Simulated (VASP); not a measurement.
# CO2 (P4_2/mnm) in VASP: single point with PBEsol

Aim: the single point of CO2 with PBEsol.

Everything below comes from runs of VASP 6.6.1. Logs are shortened: lines on timing, memory, paths and dates and some standing lists are left out, and cuts for length are marked.

## (1) The cell of the first run

Symmetry: P4_2/mnm, No. 136, tetragonal system. Conventional cell: a = 4.590 Å, b = 4.590 Å, c = 4.770 Å, α = 90.00°, β = 90.00°, γ = 90.00°. Within 1.6 Å of C (site symmetry mmm) lie 2 O at 1.17 Å. Within 1.6 Å of O (site symmetry m2m) lie 1 C at 1.17 Å.

## (2) Single point, PBEsol

Contents of INCAR:

```
SYSTEM = CO2
ALGO = Normal
EDIFF = 1E-6
ENCUT = 600
GGA = PS
GGA_COMPAT = .False.
ISIF = 2
ISMEAR = 0
LASPH = .True.
LCHARG = .True.
LELF = .True.
LREAL = .False.
LVHAR = .True.
LWAVE = .False.
NBANDS = 25
NELM = 120
PREC = Accurate
SIGMA = 0.01
```

Contents of KPOINTS:

```
k-points
0
Gamma
  4 4 3
  0 0 0
```

Contents of POSCAR:

```
CO2
1.0
    4.5904612398      0.0000000000      0.0000000000
    0.0000000000      4.5904612398      0.0000000000
    0.0000000000      0.0000000000      4.7697060757
C O
2 4
Direct
    0.0000000000      0.0000000000      0.0000000000
    0.5000000000      0.5000000000      0.5000000000
    0.1797650526      0.1797650526      0.0000000000
    0.3202349474      0.6797650526      0.5000000000
    0.8202349474      0.8202349474      0.0000000000
    0.6797650526      0.3202349474      0.5000000000
```

Potentials or basis: VASP PAW PBE potentials, release 64 (C, O).

The run is started by

```bash
$ cat potpaw_PBE.64/C/POTCAR potpaw_PBE.64/O/POTCAR > POTCAR
$ mpirun -np 1 vasp_std > vasp.out
```

OUTCAR:

```text
SYSTEM = CO2
   EDIFF = 1E-6
   ENCUT = 600
   GGA = PS
   ISIF = 2
   ISMEAR = 0
   LASPH = .True.
   LREAL = .False.
   NELM = 120
   PREC = Accurate

 ion  position               nearest neighbor table
   1  0.000  0.000  0.000-   3 1.17   5 1.17
   2  0.500  0.500  0.500-   4 1.17   6 1.17
   3  0.180  0.180  0.000-   1 1.17
   4  0.320  0.680  0.500-   2 1.17
   5  0.820  0.820  0.000-   1 1.17
   6  0.680  0.320  0.500-   2 1.17

  LATTYP: Found a simple tetragonal cell.
 ALAT       =     4.5904612398
 C/A-ratio  =     1.0390472387

  Lattice vectors:

 A1 = (   4.5904612398,   0.0000000000,   0.0000000000)
 A2 = (   0.0000000000,   4.5904612398,   0.0000000000)
 A3 = (   0.0000000000,   0.0000000000,   4.7697060757)

Analysis of symmetry for initial positions (statically):
=====================================================================
 Subroutine PRICEL returns:
 Original cell was already a primitive cell.

 Routine SETGRP: Setting up the symmetry group for a
 simple tetragonal supercell.

 Subroutine GETGRP returns: Found 16 space group operations
 (whereof  8 operations were pure point group operations)
 out of a pool of 16 trial point group operations.

The static configuration has the point symmetry D_2h.
 The point group associated with its full space group is D_4h.

Analysis of symmetry for dynamics (positions and initial velocities):
=====================================================================
 Subroutine PRICEL returns:
 Original cell was already a primitive cell.

 Routine SETGRP: Setting up the symmetry group for a
 simple tetragonal supercell.

 Subroutine GETGRP returns: Found 16 space group operations
 (whereof  8 operations were pure point group operations)
 out of a pool of 16 trial point group operations.

The dynamic configuration has the point symmetry D_2h.
 The point group associated with its full space group is D_4h.

 Subroutine INISYM returns: Found 16 space group operations
 (whereof  8 operations are pure point group operations),
 and found     1 'primitive' translations

----------------------------------------------------------------------------------------

                                     Primitive cell

  volume of cell :     100.5088

  direct lattice vectors                    reciprocal lattice vectors
     4.590461240  0.000000000  0.000000000     0.217843033  0.000000000  0.000000000
     0.000000000  4.590461240  0.000000000     0.000000000  0.217843033  0.000000000
     0.000000000  0.000000000  4.769706076     0.000000000  0.000000000  0.209656525

  length of vectors
     4.590461240  4.590461240  4.769706076     0.217843033  0.217843033  0.209656525

  position of ions in fractional coordinates (direct lattice)
     0.000000000  0.000000000  0.000000000
     0.500000000  0.500000000  0.500000000
     0.179765053  0.179765053  0.000000000
     0.320234947  0.679765053  0.500000000
     0.820234947  0.820234947  0.000000000
     0.679765053  0.320234947  0.500000000

  ion indices of the primitive-cell ions
   primitive index   ion index
                 1           1
                 2           2
                 3           3
                 4           4
                 5           5
                 6           6

----------------------------------------------------------------------------------------

 KPOINTS: k-points

Automatic generation of k-mesh.
 Grid dimensions read from file:
 generate k-points for:    4    4    3

 Generating k-lattice:

  Cartesian coordinates                     Fractional coordinates (reciprocal lattice)
     0.054460758  0.000000000  0.000000000     0.250000000  0.000000000  0.000000000
     0.000000000  0.054460758  0.000000000     0.000000000  0.250000000  0.000000000
     0.000000000  0.000000000  0.069885508     0.000000000  0.000000000  0.333333333

  Length of vectors
     0.054460758  0.054460758  0.069885508

  Shift w.r.t. Gamma in fractional coordinates (k-lattice)
     0.000000000  0.000000000  0.000000000

 Subroutine IBZKPT returns following result:
 ===========================================

 Found     12 irreducible k-points:

 Following reciprocal coordinates:
            Coordinates               Weight
  0.000000  0.000000  0.000000      1.000000
  0.250000  0.000000  0.000000      4.000000
  0.500000  0.000000  0.000000      2.000000
  0.250000  0.250000  0.000000      4.000000
  0.500000  0.250000  0.000000      4.000000
  0.500000  0.500000  0.000000      1.000000
  0.000000  0.000000  0.333333      2.000000
  0.250000  0.000000  0.333333      8.000000
  0.500000  0.000000  0.333333      4.000000
  0.250000  0.250000  0.333333      8.000000
  0.500000  0.250000  0.333333      8.000000
  0.500000  0.500000  0.333333      2.000000
   k-points           NKPTS =     12   k-points in BZ     NKDIM =     12   number of bands    NBANDS=     25
   number of dos      NEDOS =    301   number of ions     NIONS =      6
   total plane-waves  NPLWV =  64000
   dimension x,y,z NGX =    40 NGY =   40 NGZ =   40
   dimension x,y,z NGXF=    80 NGYF=   80 NGZF=   80
   ions per type =               2   4
   NGX,Y,Z   is equivalent  to a cutoff of  14.49, 14.49, 13.94 a.u.
   NGXF,Y,Z  is equivalent  to a cutoff of  28.97, 28.97, 27.88 a.u.
 SYSTEM =  CO2
   PREC   = accura    normal or accurate (medium, high low for compatibility)
   ISTART =      0    job   : 0-new  1-cont  2-samecut
   ICHARG =      2    charge: 1-file 2-atom 10-const
   ISPIN  =      1    spin polarized calculation?
   LNONCOLLINEAR =      F non collinear calculations
   LSORBIT =      F    spin-orbit coupling
   LASPH  =      T    aspherical Exc in radial PAW
   ENCUT  =  600.0 eV  44.10 Ry    6.64 a.u.   9.17  9.17  9.53*2*pi/ulx,y,z
   NELM   =    120;   NELMIN=  2; NELMDL= -5     # of ELM steps
   EDIFF  = 0.1E-05   stopping-criterion for ELM
   LREAL  =      F    real-space projection
   EDIFFG = 0.1E-04   stopping-criterion for IOM
   NSW    =      0    number of steps for IOM
   IBRION =     -1    ionic relax: 0-MD 1-quasi-New 2-CG
   NFREE  =      0    steps in history (QN), initial steepest desc. (CG)
   ISIF   =      2    stress and relaxation
   ISYM   =      2    0-nonsym 1-usesym 2-fastsym
   POTIM  = 0.5000    time-step for ionic-motion
   TEBEG  =    0.0;   TEEND  =   0.0 temperature during run
   PSTRESS=    0.0 pullay stress
   NELECT =      32.0000    total number of electrons
   NUPDOWN=      -1.0000    fix difference up-down
   EMIN   =  10.00;   EMAX   =-10.00  energy-range for DOS
   EFERMI =   0.00;   METHOD = LEGACY
   ISMEAR =     0;   SIGMA  =   0.01  broadening in eV -4-tet -1-fermi 0-gaus
   EFERMI_NEDOS =   21; number of points for ismear=-14 and -15
   IALGO  =     38    algorithm
   IMIX   =      4    mixing-type and parameters
     AMIX     =   0.40;   BMIX     =  1.00
     AMIX_MAG =   1.60;   BMIX_MAG =  1.00
  volume/ion in A,a.u.               =      16.75       113.04
  Fermi-wavevector in a.u.,A,eV,Ry     =   1.117867  2.112462 17.002197  1.249626
  Thomas-Fermi vector in A             =   2.254493
   LORBIT       =      0    0 simple, 1 ext, 2 COOP (PROOUT), +10 PAW based schemes
   GGA     = PS    functional components
   LHFCALC =     F    Hartree Fock is set to
   AEXX    =    0.0000 exact exchange contribution
   IVDW    =     0    specifies the selected vdW correction
   LEPSILON=     F    determine dielectric tensor
   LRPA    =     F    only Hartree local field effects (RPA)
 non-spin polarized calculation
 Gauss-broadening in eV      SIGMA  =   0.01
  energy-cutoff  :      600.00
  volume of cell :      100.51
 maximum number of plane-waves:      3370
 NGX is ok and might be reduce to    40

 number of electron      32.0000007 magnetization

 Free energy of the ion-electron system (eV)
  ---------------------------------------------------
  ext. energy  EPLUGINS =         0.00000000
  ---------------------------------------------------
  free energy    TOTEN  =       -47.65669095 eV

  energy without entropy =      -47.65669095  energy(sigma->0) =      -47.65669095

 E-fermi :  -4.1600     XC(G=0):  -7.3256

 val. band max:       -4.2878207574   @ k =   0.5000   0.5000   0.3333
 cond. band min:       2.2843336043   @ k =   0.0000   0.0000   0.0000
 fundamental gap:      6.5721543617
 Fermi energy:        -4.1600162738

 k-point     1 :       0.0000    0.0000    0.0000
  band No.  band energies     occupation
      1     -24.7627      2.00000
      2     -24.5952      2.00000
      3     -23.6592      2.00000
      4     -23.6592      2.00000
      5      -9.4374      2.00000
      6      -9.2188      2.00000
[... 17 lines left out ...]
     24      10.6175      0.00000
     25      10.7163      0.00000

 k-point     2 :       0.2500    0.0000    0.0000
  band No.  band energies     occupation
      1     -24.7323      2.00000
      2     -24.6128      2.00000
      3     -23.6664      2.00000
      4     -23.6653      2.00000
      5      -9.3857      2.00000
      6      -9.2705      2.00000
[... 17 lines left out ...]
     24       9.7795      0.00000
     25      10.2933      0.00000

 k-point     3 :       0.5000    0.0000    0.0000
  band No.  band energies     occupation
      1     -24.6660      2.00000
      2     -24.6660      2.00000
      3     -23.6724      2.00000
      4     -23.6724      2.00000
      5      -9.3217      2.00000
      6      -9.3217      2.00000
[... 216 lines left out ...]
 k-point    11 :       0.5000    0.2500    0.3333
  band No.  band energies     occupation
      1     -24.6558      2.00000
      2     -24.6558      2.00000
      3     -23.6808      2.00000
      4     -23.6808      2.00000
      5      -9.3440      2.00000
      6      -9.3440      2.00000
[... 17 lines left out ...]
     24       8.3207      0.00000
     25       9.1969      0.00000

 k-point    12 :       0.5000    0.5000    0.3333
  band No.  band energies     occupation
      1     -24.6482      2.00000
      2     -24.6482      2.00000
      3     -23.6879      2.00000
      4     -23.6879      2.00000
      5      -9.3844      2.00000
      6      -9.3844      2.00000
[... 17 lines left out ...]
     24       8.2353      0.00000
     25       8.8404      0.00000

------------------------ aborting loop because EDIFF is reached ----------------------------------------

  FORCE on cell =-STRESS in cart. coord.  units (eV):
  Direction    XX          YY          ZZ          XY          YZ          ZX
  --------------------------------------------------------------------------------------
  -------------------------------------------------------------------------------------
  Total        1.3723878      1.3723878     -0.2501807     -0.0000000      0.0000000      0.0000000
  in kB       21.8767683     21.8767683     -3.9880457     -0.0000000      0.0000000      0.0000000
  external PRESSURE =      13.2551637 kB  Pullay stress =       0.0000000 kB

 VOLUME and BASIS-vectors are now :
 -----------------------------------------------------------------------------
  energy-cutoff  :      600.00
  volume of cell :      100.51
      direct lattice vectors                 reciprocal lattice vectors
     4.590461240  0.000000000  0.000000000     0.217843033  0.000000000  0.000000000
     0.000000000  4.590461240  0.000000000     0.000000000  0.217843033  0.000000000
     0.000000000  0.000000000  4.769706076     0.000000000  0.000000000  0.209656525

 POSITION                                       TOTAL-FORCE (eV/Angst)
 -----------------------------------------------------------------------------------
      0.00000      0.00000      0.00000         0.000000     -0.000000      0.000000
      2.29523      2.29523      2.38485         0.000000     -0.000000      0.000000
      0.82520      0.82520      0.00000         0.481415      0.481415      0.000000
      1.47003      3.12044      2.38485        -0.481415      0.481415      0.000000
      3.76526      3.76526      0.00000        -0.481415     -0.481415     -0.000000
      3.12044      1.47003      2.38485         0.481415     -0.481415     -0.000000
 -----------------------------------------------------------------------------------
    total drift:                               -0.000000      0.000000     -0.000000

  FREE ENERGIE OF THE ION-ELECTRON SYSTEM (eV)
  ---------------------------------------------------
  free  energy   TOTEN  =       -47.6566909511 eV

  energy  without entropy=      -47.6566909511  energy(sigma->0) =      -47.65669095
```

Wall time 44 s (1 thread of Intel Xeon 8481C, shared host); peak memory 0.24 GiB.

Results:

```
Free energy            : -47.6567 eV
Pressure               : 1.3 GPa
Largest force          : 0.681 eV/Å
Band gap on the k mesh : 6.57 eV (least direct gap 6.79 eV)
```

Forces on the atoms (eV/Å):
```
C    0.000  0.000  0.000
C    0.000  0.000  0.000
O    0.481  0.481  0.000
O   -0.481  0.481  0.000
O   -0.481 -0.481  0.000
O    0.481 -0.481  0.000
```

Levels at points of the mesh, in eV from the valence-band top:
| k point | band 14 | band 15 | band 16 | band 17 | band 18 | band 19 |
| --- | --- | --- | --- | --- | --- | --- |
| (0.00, 0.00, 0.00) | -0.26 | -0.26 | -0.22 | 6.57 | 7.89 | 8.25 |
| (0.50, 0.00, 0.00) | -0.29 | -0.28 | -0.28 | 8.27 | 8.27 | 8.39 |
| (0.50, 0.50, 0.00) | -0.36 | 0.00 | 0.00 | 8.42 | 8.42 | 8.43 |

Caveat: the k points lie up to 0.44 Å⁻¹ apart; this functional lacks dispersion, which holds the molecules together, so the pressure and a relaxed volume are unreliable; the PAW data sets were made with another functional, which shifts forces and pressure a little.
